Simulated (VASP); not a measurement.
Wanted: the native input for a VASP 6.6.1 run.

- Task: single point
- Functional: RPBE
- Potentials or basis: VASP PAW PBE potentials, release 64 (Fe)
- Cutoff: 520 eV
- k mesh: 17 × 17 × 8
- Occupations: fermi-dirac, width 0.05 eV
- Spin: collinear spin, ferromagnetic start
- Starting moments: [2.635, 2.635] μB
- Dipole correction: no
- Further INCAR settings: ALGO = Normal; EDIFF = 1e-06; NBANDS = 19

The structure of Fe lies in POSCAR:

```
Fe
1.0
   -1.6702055459      1.6703622426      1.2746526082
    1.6703622426     -1.6702055459      1.2746526082
    3.1319137692      3.1319137692     -1.2743656179
Fe
2
Direct
    0.0000173639      0.9999826361      1.0000000000
    0.7499826361      0.2500173639      0.5000000000
```

These files were run (other wordings do the same):

INCAR

```
PREC = Accurate ; ENCUT = 520
EDIFF = 1E-6 ; ISMEAR = -1
SIGMA = 0.05 ; LREAL = F
LASPH = T ; NELM = 150
ALGO = Normal ; ISIF = 2
LWAVE = F ; LCHARG = F
ISPIN = 2 ; MAGMOM = 2.635 2.635
LORBIT = 11 ; LMAXMIX = 4
GGA = RP ; NBANDS = 19
```

KPOINTS

```
Automatic mesh
0
Gamma
  17 17 8
```

Potentials or basis: VASP PAW PBE potentials, release 64 (Fe).

The run is started by

```sh
$ cat potpaw_PBE.64/Fe/POTCAR > POTCAR
$ mpirun -np 1 vasp_std > vasp.out
```

Results of the run:

| Quantity | Value |
| --- | --- |
| Pressure | -9.6 GPa |
| Net moment | 5.32 μB per cell |
| Site moments | Fe +2.69 μB |
| Valence electrons inside the program's atomic spheres | Fe 6.99 |

Caveat: the cell stands under tension; the PAW data sets were made with another functional, which shifts forces and pressure a little.

Run time: 6.6 min on 1 thread of Intel Xeon 8259CL, with other jobs on the host, peak memory 0.51 GiB.
